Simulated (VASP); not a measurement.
# NdBi2S3 in VASP: further runs

NdBi2S3 is run at these levels: PBE; tasks: single point.

Everything below comes from runs of VASP 6.6.1. Logs are shortened: lines on timing, memory, paths and dates and some standing lists are left out, and cuts for length are marked.

### 1 The cell of the first run

The typed cell holds 6 atoms: a = 4.920 Å, b = 4.920 Å, c = 6.769 Å, α = 90.00°, β = 90.00°, γ = 59.98°.

The cell was built from a structure type or drawn by symmetry, and may not be a known phase.

### 2 Single point, PBE

INCAR

```
PREC = Accurate
ENCUT = 500
EDIFF = 1E-6
ISMEAR = 0
SIGMA = 0.2
LREAL = False
LASPH = True
NELM = 200
ALGO = Normal
ISIF = 2
LWAVE = False
LCHARG = False
GGA = PE
NBANDS = 38
GGA_COMPAT = False
LMAXMIX = 6
```

KPOINTS

```
regular mesh
0
Gamma
  4 4 2
```

POSCAR

```
NdBi2S3
1.0
    4.2613987225     -2.4595742163      0.0039804646
    4.2613987225      2.4595742163      0.0039804646
   -0.0064245913      0.0000000000      6.7694177246
Nd Bi S
1 2 3
Direct
    0.0000000000      0.0000000000      0.0000000000
    0.3329652072      0.3329652072      0.3710686617
    0.6670347928      0.6670347928      0.6289313383
    0.3333416869      0.3333416869      0.8498488169
    0.6666583131      0.6666583131      0.1501511831
    0.0000000000      0.0000000000      0.5000000000
```

Potentials or basis: VASP PAW PBE potentials, release 64 (Nd_3, Bi_d, S), 4f in core.

On the command line:

```bash
$ cat potpaw_PBE.64/Nd_3/POTCAR potpaw_PBE.64/Bi_d/POTCAR potpaw_PBE.64/S/POTCAR > POTCAR
$ mpirun -np 1 vasp_std > vasp.out
```

OUTCAR:

```text
PREC = Accurate
   ENCUT = 500
   EDIFF = 1E-6
   ISMEAR = 0
   LREAL = False
   LASPH = True
   NELM = 200
   ISIF = 2
   GGA = PE

 ion  position               nearest neighbor table
   1  0.000  0.000  0.000-   5 3.02   5 3.02   4 3.02   4 3.02   4 3.02   5 3.02   2 3.79   3 3.79
                             2 3.79   3 3.79   2 3.79   3 3.79
   2  0.333  0.333  0.371-   6 2.97   6 2.97   6 2.97   5 3.21   5 3.21   5 3.21   4 3.24   3 3.33
                             3 3.33   3 3.34   1 3.79   1 3.79   1 3.79
   3  0.667  0.667  0.629-   6 2.97   6 2.97   6 2.97   4 3.21   4 3.21   4 3.21   5 3.24   2 3.33
                             2 3.33   2 3.34   1 3.79   1 3.79   1 3.79
   4  0.333  0.333  0.850-   1 3.02   1 3.02   1 3.02   3 3.21   3 3.21   3 3.21   2 3.24
   5  0.667  0.667  0.150-   1 3.02   1 3.02   1 3.02   2 3.21   2 3.21   2 3.21   3 3.24
   6  0.000  0.000  0.500-   2 2.97   3 2.97   3 2.97   3 2.97   2 2.97   2 2.97

  LATTYP: Found a simple monoclinic cell.
 ALAT       =     4.9191484326
 B/A-ratio  =     1.3761367168
 C/A-ratio  =     1.7321822552
 COS(beta)  =    -0.8659596849

  Lattice vectors:

 A1 = (   0.0000000000,  -4.9191484326,   0.0000000000)
 A2 = (  -0.0064245913,   0.0000000000,   6.7694177246)
 A3 = (  -4.2613987225,   7.3787226489,  -0.0039804646)

Analysis of symmetry for initial positions (statically):
=====================================================================
 Subroutine PRICEL returns:
 Original cell was already a primitive cell.

 Routine SETGRP: Setting up the symmetry group for a
 simple monoclinic supercell.

 Subroutine GETGRP returns: Found  2 space group operations
 (whereof  2 operations were pure point group operations)
 out of a pool of  4 trial point group operations.

The static configuration has the point symmetry S_2 .

Analysis of symmetry for dynamics (positions and initial velocities):
=====================================================================
 Subroutine PRICEL returns:
 Original cell was already a primitive cell.

 Routine SETGRP: Setting up the symmetry group for a
 simple monoclinic supercell.

 Subroutine GETGRP returns: Found  2 space group operations
 (whereof  2 operations were pure point group operations)
 out of a pool of  4 trial point group operations.

The dynamic configuration has the point symmetry S_2 .

 Subroutine INISYM returns: Found  2 space group operations
 (whereof  2 operations are pure point group operations),
 and found     1 'primitive' translations

----------------------------------------------------------------------------------------

                                     Primitive cell

  volume of cell :     141.9037

  direct lattice vectors                    reciprocal lattice vectors
     4.261398723 -2.459574216  0.003980465     0.117332263 -0.203287218  0.000111355
     4.261398723  2.459574216  0.003980465     0.117332263  0.203287218  0.000111355
    -0.006424591  0.000000000  6.769417725    -0.000137984  0.000000000  0.147723062

  length of vectors
     4.920268310  4.920268310  6.769420773     0.234718055  0.234718055  0.147723126

  position of ions in fractional coordinates (direct lattice)
     0.000000000  0.000000000  0.000000000
     0.332965207  0.332965207  0.371068662
     0.667034793  0.667034793  0.628931338
     0.333341687  0.333341687  0.849848817
     0.666658313  0.666658313  0.150151183
     0.000000000  0.000000000  0.500000000

  ion indices of the primitive-cell ions
   primitive index   ion index
                 1           1
                 2           2
                 3           3
                 4           4
                 5           5
                 6           6

----------------------------------------------------------------------------------------

 KPOINTS: regular mesh

Automatic generation of k-mesh.
 Grid dimensions read from file:
 generate k-points for:    4    4    2

 Generating k-lattice:

  Cartesian coordinates                     Fractional coordinates (reciprocal lattice)
     0.029333066 -0.050821805  0.000027839     0.250000000  0.000000000  0.000000000
     0.029333066  0.050821805  0.000027839     0.000000000  0.250000000  0.000000000
    -0.000068992  0.000000000  0.073861531     0.000000000  0.000000000  0.500000000

  Length of vectors
     0.058679514  0.058679514  0.073861563

  Shift w.r.t. Gamma in fractional coordinates (k-lattice)
     0.000000000  0.000000000  0.000000000

 Subroutine IBZKPT returns following result:
 ===========================================

 Found     20 irreducible k-points:

 Following reciprocal coordinates:
            Coordinates               Weight
  0.000000  0.000000  0.000000      1.000000
  0.250000 -0.000000  0.000000      2.000000
  0.000000 -0.250000 -0.000000      2.000000
  0.500000 -0.000000  0.000000      1.000000
 -0.000000  0.500000  0.000000      1.000000
  0.250000  0.250000  0.000000      2.000000
[... 12 lines left out ...]
 -0.250000  0.250000  0.500000      2.000000
  0.500000  0.500000  0.500000      1.000000
   k-points           NKPTS =     20   k-points in BZ     NKDIM =     20   number of bands    NBANDS=     38
   number of dos      NEDOS =    301   number of ions     NIONS =      6
   total plane-waves  NPLWV =  64800
   dimension x,y,z NGX =    36 NGY =   36 NGZ =   50
   dimension x,y,z NGXF=    72 NGYF=   72 NGZF=  100
   ions per type =               1   2   3
   NGX,Y,Z   is equivalent  to a cutoff of  12.16, 12.16, 12.28 a.u.
   NGXF,Y,Z  is equivalent  to a cutoff of  24.33, 24.33, 24.56 a.u.
 SYSTEM =  unknown system
   PREC   = accura    normal or accurate (medium, high low for compatibility)
   ISTART =      0    job   : 0-new  1-cont  2-samecut
   ICHARG =      2    charge: 1-file 2-atom 10-const
   ISPIN  =      1    spin polarized calculation?
   LNONCOLLINEAR =      F non collinear calculations
   LSORBIT =      F    spin-orbit coupling
   LASPH  =      T    aspherical Exc in radial PAW
   ENCUT  =  500.0 eV  36.75 Ry    6.06 a.u.   8.97  8.97 12.34*2*pi/ulx,y,z
   NELM   =    200;   NELMIN=  2; NELMDL= -5     # of ELM steps
   EDIFF  = 0.1E-05   stopping-criterion for ELM
   LREAL  =      F    real-space projection
   EDIFFG = 0.1E-04   stopping-criterion for IOM
   NSW    =      0    number of steps for IOM
   IBRION =     -1    ionic relax: 0-MD 1-quasi-New 2-CG
   NFREE  =      0    steps in history (QN), initial steepest desc. (CG)
   ISIF   =      2    stress and relaxation
   ISYM   =      2    0-nonsym 1-usesym 2-fastsym
   POTIM  = 0.5000    time-step for ionic-motion
   TEBEG  =    0.0;   TEEND  =   0.0 temperature during run
   PSTRESS=    0.0 pullay stress
   NELECT =      59.0000    total number of electrons
   NUPDOWN=      -1.0000    fix difference up-down
   EMIN   =  10.00;   EMAX   =-10.00  energy-range for DOS
   EFERMI =   0.00;   METHOD = LEGACY
   ISMEAR =     0;   SIGMA  =   0.20  broadening in eV -4-tet -1-fermi 0-gaus
   EFERMI_NEDOS =   21; number of points for ismear=-14 and -15
   IALGO  =     38    algorithm
   IMIX   =      4    mixing-type and parameters
     AMIX     =   0.40;   BMIX     =  1.00
     AMIX_MAG =   1.60;   BMIX_MAG =  1.00
  volume/ion in A,a.u.               =      23.65       159.60
  Fermi-wavevector in a.u.,A,eV,Ry     =   1.221877  2.309013 20.313280  1.492984
  Thomas-Fermi vector in A             =   2.357044
   LORBIT       =      0    0 simple, 1 ext, 2 COOP (PROOUT), +10 PAW based schemes
   GGA     = PE    functional components
   LHFCALC =     F    Hartree Fock is set to
   AEXX    =    0.0000 exact exchange contribution
   IVDW    =     0    specifies the selected vdW correction
   LEPSILON=     F    determine dielectric tensor
   LRPA    =     F    only Hartree local field effects (RPA)
 non-spin polarized calculation
 Gauss-broadening in eV      SIGMA  =   0.20
  energy-cutoff  :      500.00
  volume of cell :      141.90
 maximum number of plane-waves:      3624
   NGX = 17   NGY = 17   NGZ = 25

 number of electron      59.0000012 magnetization

 Free energy of the ion-electron system (eV)
  ---------------------------------------------------
  ext. energy  EPLUGINS =         0.00000000
  ---------------------------------------------------
  free energy    TOTEN  =       -28.67897571 eV

  energy without entropy =      -28.61043046  energy(sigma->0) =      -28.64470308

 E-fermi :   7.0526     XC(G=0): -10.4348

 val. band max:        6.9854995732   @ k =   0.2500   0.2500   0.0000
 cond. band min:       7.1296408972   @ k =  -0.2500   0.2500   0.0000
 fundamental gap:      0.1441413240
 Fermi energy:         7.0525543394

 k-point     1 :       0.0000    0.0000    0.0000
  band No.  band energies     occupation
      1     -31.7207      2.00000
      2     -16.3743      2.00000
      3     -16.3736      2.00000
      4     -16.3199      2.00000
      5     -16.3199      2.00000
      6     -16.2739      2.00000
[... 30 lines left out ...]
     37      10.1492      0.00000
     38      12.1153      0.00000

 k-point     2 :       0.2500   -0.0000    0.0000
  band No.  band energies     occupation
      1     -31.7197      2.00000
      2     -16.3726      2.00000
      3     -16.3558      2.00000
      4     -16.3190      2.00000
      5     -16.3051      2.00000
      6     -16.2709      2.00000
[... 30 lines left out ...]
     37      10.2090      0.00000
     38      11.5029      0.00000

 k-point     3 :       0.0000   -0.2500   -0.0000
  band No.  band energies     occupation
      1     -31.7197      2.00000
      2     -16.3726      2.00000
      3     -16.3558      2.00000
      4     -16.3190      2.00000
      5     -16.3051      2.00000
      6     -16.2709      2.00000
[... 30 lines left out ...]
     37      10.2090      0.00000
[... 617 lines left out ...]
 k-point    19 :      -0.2500    0.2500    0.5000
  band No.  band energies     occupation
      1     -31.7186      2.00000
      2     -16.3734      2.00000
      3     -16.3217      2.00000
      4     -16.3088      2.00000
      5     -16.2934      2.00000
      6     -16.2694      2.00000
[... 30 lines left out ...]
     37      10.7179      0.00000
     38      10.8978      0.00000

 k-point    20 :       0.5000    0.5000    0.5000
  band No.  band energies     occupation
      1     -31.7186      2.00000
      2     -16.3710      2.00000
      3     -16.3333      2.00000
      4     -16.3046      2.00000
      5     -16.2751      2.00000
      6     -16.2731      2.00000
[... 30 lines left out ...]
     37      10.6296      0.00000
     38      11.4135      0.00000

------------------------ aborting loop because EDIFF is reached ----------------------------------------

  FORCE on cell =-STRESS in cart. coord.  units (eV):
  Direction    XX          YY          ZZ          XY          YZ          ZX
  --------------------------------------------------------------------------------------
  -------------------------------------------------------------------------------------
  Total        0.0636580      0.0826664     -0.7036187     -0.0000103     -0.0000302     -0.0141097
  in kB        0.7187366      0.9333532     -7.9442730     -0.0001166     -0.0003405     -0.1593064
  external PRESSURE =      -2.0973944 kB  Pullay stress =       0.0000000 kB

 VOLUME and BASIS-vectors are now :
 -----------------------------------------------------------------------------
  energy-cutoff  :      500.00
  volume of cell :      141.90
      direct lattice vectors                 reciprocal lattice vectors
     4.261398723 -2.459574216  0.003980465     0.117332263 -0.203287218  0.000111355
     4.261398723  2.459574216  0.003980465     0.117332263  0.203287218  0.000111355
    -0.006424591  0.000000000  6.769417725    -0.000137984  0.000000000  0.147723062

 POSITION                                       TOTAL-FORCE (eV/Angst)
 -----------------------------------------------------------------------------------
      0.00000      0.00000      0.00000        -0.000000     -0.000000      0.000000
      2.83541      0.00000      2.51457         0.008896     -0.000002      0.025173
      5.68096      0.00000      4.26281        -0.008896      0.000002     -0.025173
      2.83554      0.00000      5.75564        -0.002626     -0.000013      0.025619
      5.68083      0.00000      1.02174         0.002626      0.000013     -0.025619
     -0.00321      0.00000      3.38471         0.000000      0.000000      0.000000
 -----------------------------------------------------------------------------------
    total drift:                                0.000000     -0.000000     -0.000000

  FREE ENERGIE OF THE ION-ELECTRON SYSTEM (eV)
  ---------------------------------------------------
  free  energy   TOTEN  =       -28.6789757073 eV

  energy  without entropy=      -28.6104304588  energy(sigma->0) =      -28.64470308
```

Wall time 67 s (1 thread of Intel Xeon Platinum 8488C (Sapphire Rapids), shared host); peak memory 0.3 GiB.

What came out:

- Free energy: -28.6790 eV
- Pressure: -0.2 GPa
- Largest force: 0.027 eV/Å
- Band gap on the k mesh: zero (an odd number of electrons rules out a gap without spin polarisation)

Forces on the atoms (eV/Å):
```
Nd   0.000  0.000  0.000
Bi   0.009  0.000  0.025
Bi  -0.009  0.000 -0.025
S   -0.003  0.000  0.026
S    0.003  0.000 -0.026
S    0.000  0.000  0.000
```

Levels at points of the mesh, in eV from the Fermi level:
| k point | band 28 | band 29 | band 30 | band 31 | band 32 | band 33 |
| --- | --- | --- | --- | --- | --- | --- |
| (0.00, 0.00, 0.00) | -2.17 | -1.74 | -1.74 | -0.66 | 1.08 | 1.08 |
| (0.50, 0.00, 0.00) | -1.32 | 0.42 | 0.42 | 1.19 | 1.64 | 1.87 |
| (0.00, 0.50, 0.00) | -1.32 | 0.42 | 0.42 | 1.19 | 1.64 | 1.87 |
| (0.50, 0.50, 0.00) | -1.32 | 0.43 | 0.43 | 1.19 | 1.63 | 1.86 |
| (0.00, 0.00, 0.50) | -1.92 | -1.01 | -0.92 | -0.92 | 0.81 | 1.04 |
| (0.50, 0.00, 0.50) | -1.75 | -0.63 | -0.24 | 1.04 | 1.57 | 1.97 |
| (0.00, 0.50, 0.50) | -1.75 | -0.63 | -0.24 | 1.04 | 1.57 | 1.97 |
| (0.50, 0.50, 0.50) | -1.75 | -0.63 | -0.25 | 1.03 | 1.58 | 1.96 |

Caveat: the k points lie up to 0.46 Å⁻¹ apart, too coarse for converged energies and pressures of a metal; spin-orbit coupling is left out, which moves the levels of the heavy elements; the 4f electrons are frozen in the core, so they carry no moment and show no levels; the run has no spin polarisation.

### 3 Single point, PBE

INCAR

```
SYSTEM = NdBi2S3
PREC = Accurate ; ENCUT = 500
EDIFF = 1E-6 ; ISMEAR = 0
SIGMA = 0.1 ; LREAL = .False.
LASPH = .True. ; NELM = 200
ALGO = Normal ; ISIF = 2
LWAVE = .False. ; LCHARG = .False.
GGA = PE ; NBANDS = 38
GGA_COMPAT = .False. ; LMAXMIX = 6
```

KPOINTS

```
regular mesh
0
Gamma
  6 6 4
  0 0 0
```

POSCAR

```
NdBi2S3
1.0
    4.9202683099      0.0000000000      0.0000000000
   -2.4601341549      4.2610773498      0.0000000000
    0.0000000000      0.0000000000      6.7694207732
Nd Bi S
1 2 3
Direct
    0.0000000000      0.0000000000      0.0000000000
    0.3333333333      0.6666666667      0.3710686617
    0.6666666667      0.3333333333      0.6289313383
    0.3333333333      0.6666666667      0.8498488169
    0.6666666667      0.3333333333      0.1501511831
    0.0000000000      0.0000000000      0.5000000000
```

Potentials or basis: VASP PAW PBE potentials, release 64 (Nd_3, Bi_d, S), 4f in core.

On the command line:

```bash
$ cat potpaw_PBE.64/Nd_3/POTCAR potpaw_PBE.64/Bi_d/POTCAR potpaw_PBE.64/S/POTCAR > POTCAR
$ mpirun -np 1 vasp_std > vasp.out
```

It took 78 s on 1 thread of Intel Xeon Platinum 8488C (Sapphire Rapids), shared host; peak memory 0.31 GiB.

The run converged. Its results:

| Property | Result |
| --- | --- |
| Free energy | -28.6214 eV |
| Pressure | -0.2 GPa |
| Largest force | 0.086 eV/Å |
| Band gap on the k mesh | zero (an odd number of electrons rules out a gap without spin polarisation) |

Forces on the atoms (eV/Å):
```
Nd   0.000  0.000  0.000
Bi   0.000  0.000 -0.086
Bi   0.000  0.000  0.086
S    0.000  0.000  0.082
S    0.000  0.000 -0.082
S    0.000  0.000  0.000
```

Stress tensor (GPa, compression positive):
```
-0.33  0.00  0.00
 0.00 -0.33  0.00
 0.00  0.00  0.19
```

Levels at points of the mesh, in eV from the Fermi level:
```
           k point  band 27  band 28  band 29  band 30  band 31  band 32  band 33  band 34
(0.00, 0.00, 0.00)    -2.23    -2.20    -1.76    -1.76    -0.68     1.07     1.07     2.64
(0.50, 0.00, 0.00)    -1.83    -1.35     0.40     0.41     1.18     1.60     1.83     2.08
(0.00, 0.00, 0.50)    -2.35    -1.95    -1.04    -0.95    -0.95     0.77     1.03     1.03
(0.50, 0.00, 0.50)    -2.42    -1.78    -0.66    -0.27     1.02     1.55     1.94     2.41
```

Caveat: spin-orbit coupling is left out, which moves the levels of the heavy elements; the 4f electrons are frozen in the core, so they carry no moment and show no levels; the run has no spin polarisation. Spin polarisation is off, so any magnetic state and its effect on volume and gap are missing.
